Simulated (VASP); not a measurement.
Write the native input for VASP 6.6.1 that does the following.

| Property | Result |
| --- | --- |
| Task | single point |
| Functional | PBE |
| Potentials or basis | VASP PAW PBE potentials, release 64 (Mg, Re) |
| Cutoff | 600 eV |
| k mesh | 6 × 6 × 3 |
| Occupations | gaussian, width 0.2 eV |
| Spin | no spin polarisation |
| Dipole correction | no |
| Further INCAR settings | ALGO = Normal; EDIFF = 1e-06; NBANDS = 17 |

The structure of MgRe lies in POSCAR:

```
MgRe
1.0
    4.5276385827     -0.0000000035      0.0000000000
   -2.2638192883      3.9210500335      0.0000000000
    0.0000000000      0.0000000000      5.1172633415
Mg Re
2 2
Direct
    0.3333333333      0.6666666667     -0.0574877378
    0.6666666667      0.3333333333      0.4425122622
    0.3333333333      0.6666666667      0.4424877278
    0.6666666667      0.3333333333      0.9424877278
```

The cell was generated, and may not be a known phase.

One way to write it, as run:

INCAR

```
PREC     = Accurate       # precision mode
ENCUT    = 600            # plane-wave cutoff, eV
EDIFF    = 1E-6           # SCF threshold, eV
ISMEAR   = 0              # smearing method
SIGMA    = 0.2            # smearing width, eV
LREAL    = False          # projectors in reciprocal space
LASPH    = True           # aspherical terms in the spheres
NELM     = 120            # most SCF steps
ALGO     = Normal         # electronic algorithm
ISIF     = 2              # what is computed and relaxed
LWAVE    = False          # write WAVECAR
LCHARG   = True           # write CHGCAR
GGA      = PE             # functional
LELF     = True           # ELF
LVHAR    = True         
NBANDS   = 17             # bands
GGA_COMPAT= False
```

KPOINTS

```
regular mesh
0
Gamma
  6 6 3
```

Potentials or basis: VASP PAW PBE potentials, release 64 (Mg, Re).

Command:

```bash
$ cat potpaw_PBE.64/Mg/POTCAR potpaw_PBE.64/Re/POTCAR > POTCAR
$ mpirun -np 1 vasp_std > vasp.out
```

It gave:

| Property | Result |
| --- | --- |
| Pressure | 0.2 GPa |
| Band gap on the k mesh | zero (bands 9 and 10 overlap by 0.29 eV) |

Caveat: the k points lie up to 0.41 Å⁻¹ apart; spin-orbit coupling is left out, which moves the levels of the heavy elements.

Run time: 26 s on 1 thread of Intel Xeon 8481C, with other jobs on the host, peak memory 0.23 GiB.
